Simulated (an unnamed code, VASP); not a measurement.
# P in VASP and in the unnamed code

```
P
1.0
     2.71512    1.56757    4.64410
    -2.71512    1.56757    4.64410
     0.00000   -3.13515    4.64410
P
10
Direct
  0.75000 0.75000 0.75000
  0.25000 0.25000 0.25000
  0.00000 0.00000 0.00000
  0.50000 0.50000 0.50000
  0.12282 0.37718 0.75000
  0.75000 0.12282 0.37718
  0.37718 0.75000 0.12282
  0.25000 0.87718 0.62282
  0.87718 0.62282 0.25000
  0.62282 0.25000 0.87718
```

Alike in both runs: task relaxation of cell and atoms; functional PBE; k mesh 6 × 6 × 6; occupations gaussian, width 0.1 eV; no spin polarisation.

|  | VASP | unnamed code |
| --- | --- | --- |
| version | VASP 6.6.1 | unnamed code |
| potentials or method | VASP PAW PBE potentials, release 64 (P) | scalar-relativistic, plane waves, PAW |
| plane-wave cutoff (eV) | 600 | 420 |
| valence electrons in the cell | 50 | 50 |

VASP gave:

- gap on the k mesh at the Fermi level, each at its own relaxed structure (eV): none
- relaxed volume (Å³/atom): 18.35
- relaxed length of the cell vector where the two differ most in proportion (Å): 7.537

Question: What did the unnamed code give for the same quantities?

Answer: gap on the k mesh at the Fermi level, each at its own relaxed structure (eV): none; relaxed volume (Å³/atom): 18.44; relaxed length of the cell vector where the two differ most in proportion (Å): 7.574.

A gap of «none» marks a metal or a gap that the smearing closes.

Noted on VASP's run: the volume moved by over 15 %.

How long it took:

|  | VASP | unnamed code |
| --- | --- | --- |
| wall time | not given | 257 s |
| run on | 1 core | 1 thread |
| processor | Intel Xeon Platinum 8488C (Sapphire Rapids) | Arm Neoverse V1 |
| launch command | `mpirun -np 1 vasp_std > vasp.out` | `dft run input.yaml --threads 1 --pin off --max-ram 2560MiB --backend cpu --events-out ev --progress --plain --runs-dir out` |

Each run was timed once on a host shared with other jobs, which can slow it. The unnamed code's time covers its whole relaxation, of 17 steps. The unnamed code was a development build. These times show the scale of the cost.
